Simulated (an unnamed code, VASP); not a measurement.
**K2AlRu4: VASP beside the unnamed code**

```
K Al Ru
1.0
     4.56822    0.00000    0.00000
     0.00000    4.56822    0.00000
     0.00000    0.00000    7.59318
K Al Ru
2 1 4
Direct
  0.50000 0.00000 0.26363
  0.00000 0.50000 0.26363
  0.50000 0.50000 0.92597
  0.50000 0.00000 0.72603
  0.00000 0.50000 0.72603
  0.50000 0.50000 0.60447
  0.00000 0.00000 0.85681
```

Alike in both runs: functional PBE; k mesh 8 × 8 × 4; occupations gaussian, width 0.1 eV; no spin polarisation.

The unnamed code relaxed the structure, and its values are those at the end. VASP's run is a single point on that final structure, the one shown.

|  | VASP | unnamed code |
| --- | --- | --- |
| version | VASP 6.6.1 | unnamed code |
| potentials or method | VASP PAW PBE potentials, release 64 (K_sv, Al, Ru_pv) | scalar-relativistic, plane waves, PAW |
| plane-wave cutoff (eV) | 520 | 420 |
| valence electrons in the cell | 77 | 85 |

```csv
,VASP,unnamed code,unnamed code less VASP
gap on the k mesh at the Fermi level (eV),none,none,-
pressure (GPa),0.1,0.0,-0.07
rms of the force components (eV/Å),0.007,0.000,-0.0075
```

A gap of «none» marks a metal or a gap that the smearing closes. With one functional, cell and mesh, what is left measures potentials, basis and numerics. VASP's potentials hold 77 valence electrons a cell and the unnamed code's 85, so a difference there can come from the potentials and not from the codes.

How long it took:

|  | VASP | unnamed code |
| --- | --- | --- |
| wall time | not given | 68 s |
| run on | 1 core | 3 threads |
| processor | AMD EPYC 9R45 (Zen 5) | Arm Neoverse V1 |
| launch command | `mpirun -np 1 vasp_std > vasp.out` | `dft run input.yaml --threads 3 --pin off --max-ram 7680MiB --backend cpu --events-out ev --progress --plain --runs-dir out` |

Each run was timed once on a shared host, so it is rough. The unnamed code's time covers its whole relaxation, of 5 steps. The unnamed code was a development build. These times show the scale of the cost.
